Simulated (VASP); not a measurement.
FeO, 2 atoms in the cell. It takes space group R-3m (No. 166, trigonal). The conventional cell has a = 3.038 Å, b = 3.038 Å, c = 7.559 Å, α = 90.00°, β = 90.00°, γ = 120.00°. Fe (site symmetry -3m) has 6 O at 2.16 Å within 2.9 Å. O (site symmetry -3m) has 6 Fe at 2.16 Å within 2.9 Å. 

- Program: VASP 6.6.1
- Task: single point
- Functional: RPBE
- Potentials or basis: VASP PAW PBE potentials, release 64 (Fe, O)
- Cutoff: 600 eV
- k mesh: 5 × 5 × 5
- Occupations: methfessel-paxton, width 0.05 eV
- Spin: collinear spin, ferromagnetic start
- Starting moments: [3.5, 0.0] μB
- Dipole correction: no
- Further INCAR settings: ALGO = Normal; EDIFF = 1e-06; NBANDS = 18

Potentials or basis: VASP PAW PBE potentials, release 64 (Fe, O).

Run with:

```sh
$ cat potpaw_PBE.64/Fe/POTCAR potpaw_PBE.64/O/POTCAR > POTCAR
$ mpirun -np 1 vasp_std > vasp.out
```

Hardware: 1 thread of Intel Xeon 8481C (shared host).

Estimate the wall time of this run.

Run time: 35 s on 1 thread of Intel Xeon 8481C (shared host), peak memory 0.18 GiB. Counts: scf iterations 16, k points 19.
